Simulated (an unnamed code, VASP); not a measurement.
## TiSe in VASP and in the unnamed code

File POSCAR:

```
TiSe
1.0
    3.5590000000      0.0000000000      0.0000000000
   -1.7795000000      3.0821844100      0.0000000000
    0.0000000000      0.0000000000      6.2200000000
Ti Se
2 2
Direct
    0.0000000000      0.0000000000      0.0000000000
    0.0000000000      0.0000000000      0.5000000000
    0.3333333300      0.6666666700      0.2500000000
    0.6666666700      0.3333333300      0.7500000000
```

File INCAR.step1:

```
SYSTEM = TiSe
ALGO = Normal ; EDIFF = 1E-4
ENCUT = 600 ; GGA = PE
ISMEAR = -1 ; LASPH = .TRUE.
LCHARG = .FALSE. ; LREAL = .FALSE.
LWAVE = .TRUE. ; NELM = 100
PREC = Accurate ; SIGMA = 0.1
```

Contents of INCAR.step2:

```
SYSTEM = TiSe
ALGO = Normal ; EDIFF = 1E-6
EDIFFG = -0.01 ; ENCUT = 600
IBRION = 2 ; ISIF = 3
ISMEAR = -1 ; ISTART = 1
LASPH = .TRUE. ; LCHARG = .FALSE.
LMIXTAU = .TRUE. ; LREAL = .FALSE.
LWAVE = .FALSE. ; METAGGA = R2SCAN
NELM = 100 ; NSW = 80
PREC = Accurate ; SIGMA = 0.1
```

Contents of KPOINTS:

```
k-points
0
G
  10 10 5
  0 0 0
```

Input for the unnamed code:

```yaml
crystal:
  lattice:
    - [3.559, 0.0, 0.0]
    - [-1.7795, 3.08218441, 0.0]
    - [0.0, 0.0, 6.22]
  atoms:
    - { symbol: Ti, position: [0.0, 0.0, 0.0] }
    - { symbol: Ti, position: [0.0, 0.0, 0.5] }
    - { symbol: Se, position: [0.33333333, 0.66666667, 0.25] }
    - { symbol: Se, position: [0.66666667, 0.33333333, 0.75] }
  symmetry: { tolerance: 0.0003 }
hamiltonian:
  xc: r2scan
  pseudopotentials: { kind: paw, paw: { folder: soft_1 } }
basis:
  ecutwfc: 500
magnetization:
  spin_polarized: false
scf:
  occupations: { method: fermi_dirac, width: 0.1 }
kpoints:
  mp_grid: { grid: [10, 10, 5], shift: [0, 0, 0] }
output:
  forces: true
  stress: true
  eigenvalues: true
relax:
  max_steps: 60
  cell: {}
```

Alike in both runs: task relaxation of cell and atoms; functional r2SCAN; k mesh 10 × 10 × 5; occupations fermi-dirac, width 0.1 eV; no spin polarisation.

```csv
,VASP,unnamed code
version,VASP 6.6.1,unnamed code
potentials or method,"VASP PAW PBE potentials, release 64 (Ti_sv, Se)",PAW plane waves
plane-wave cutoff (eV),600,500
valence electrons in the cell,36,56
```

|  | VASP | unnamed code | unnamed code less VASP |
| --- | --- | --- | --- |
| gap on the k mesh at the Fermi level, each at its own relaxed structure (eV) | none | none | - |
| relaxed volume (Å³/atom) | 17.24 | 17.19 | -0.052 |
| relaxed length of the cell vector where the two differ most in proportion (Å) | 6.734 | 6.723 | -0.0109 |

VASP's potentials were made for PBE, not for r2SCAN. A gap of «none» marks a metal or a gap that the smearing closes. VASP's potentials hold 36 valence electrons a cell and the unnamed code's 56, so a difference there can come from the potentials and not from the codes.

How long it took:

|  | VASP | unnamed code |
| --- | --- | --- |
| wall time | not given | 42 s |
| run on | 1 core | 2 threads |
| processor | virtual AMD Turin | Arm Neoverse V1 |
| launch command | `mpirun -np 1 vasp_std > vasp.out` | `dft run input.yaml --threads 2 --pin off --max-ram 5632MiB --backend cpu --events-out ev --progress --plain --runs-dir out` |

Each time is that of a single run on a shared host, so it is rough. The unnamed code's time covers its whole relaxation, of 6 steps. The unnamed code was a development build. These times show the scale of the cost.
